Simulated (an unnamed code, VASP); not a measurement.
BN in VASP and in the unnamed code

INCAR

```
PREC = Accurate ; ENCUT = 520
EDIFF = 1E-7 ; ISMEAR = 0
SIGMA = 0.05 ; LREAL = F
LASPH = T ; NELM = 80
ALGO = Normal ; ISIF = 2
LWAVE = F ; LCHARG = F
GGA = CA ; IBRION = 2
NSW = 50 ; EDIFFG = -0.01
```

KPOINTS

```
regular mesh
0
Gamma
  12 12 4
```

Contents of POSCAR:

```
BN
1.0
    2.2146330265      0.0000000000      0.0000000000
   -1.1073165133      2.1549757989      0.0000000000
    0.0000000000      0.0000000000      7.2097513575
B N
2 2
Direct
    0.3333333333      0.6666666667      0.2500000000
    0.6666666667      0.3333333333      0.7500000000
    0.3333333333      0.6666666667      0.7500000000
    0.6666666667      0.3333333333      0.2500000000
```

Input for the unnamed code:

```yaml
crystal:
  lattice:
    - [2.2146330265, 0.0, 0.0]
    - [-1.1073165133, 2.1549757989, 0.0]
    - [0.0, 0.0, 7.2097513575]
  atoms:
    - { symbol: B, position: [0.3333333333, 0.6666666667, 0.25] }
    - { symbol: B, position: [0.6666666667, 0.3333333333, 0.75] }
    - { symbol: "N", position: [0.3333333333, 0.6666666667, 0.75] }
    - { symbol: "N", position: [0.6666666667, 0.3333333333, 0.25] }
basis:
  ecutwfc: 520.0
kpoints:
  mp_grid: { grid: [12, 12, 4] }
hamiltonian:
  xc: lda
  pseudopotentials: { kind: paw, paw: { folder: soft_1 } }
scf:
  occupations: { method: gaussian, width: 0.05 }
output:
  forces: true
  stress: true
  eigenvalues: true
relax:
  adjacent_minimum: "off"
  f_tol: 0.01
  max_steps: 30
```

Change from the starting cell: normal strain along x -0.1100, normal strain along z +0.1100.

Alike in both runs: task relaxation of the atoms; functional LDA; k mesh 12 × 12 × 4; occupations gaussian, width 0.05 eV; no spin polarisation.

```csv
,VASP,unnamed code
version,VASP 6.6.1,unnamed code
potentials or method,"VASP PAW LDA potentials, release 64 (B, N)","scalar-relativistic, plane waves, PAW"
plane-wave cutoff (eV),520,520
valence electrons in the cell,16,16
```

|  | VASP | unnamed code | unnamed code less VASP |
| --- | --- | --- | --- |
| gap on the k mesh at the Fermi level, each at its own relaxed structure (eV) | 3.39 | 3.58 | +0.189 |

The unnamed code warns that its potentials were made for another functional, while VASP's fit it. LDA's correlation is that of Perdew and Zunger in VASP and of Perdew and Wang (1992) in the unnamed code. The unnamed code's warnings: stress scf threshold loose.

Time and hardware:

- unnamed code: 10 s of wall time on 1 thread of an Intel Xeon 6975P-C (Granite Rapids), started by `dft run input.yaml --threads 1 --pin off --max-ram 2048MiB --backend cpu --events-out ev --progress --plain --runs-dir out`.

Each time is that of a single run on a host shared with other jobs, which can slow it. The unnamed code's time covers its whole relaxation, of 5 steps. The unnamed code was a development build.
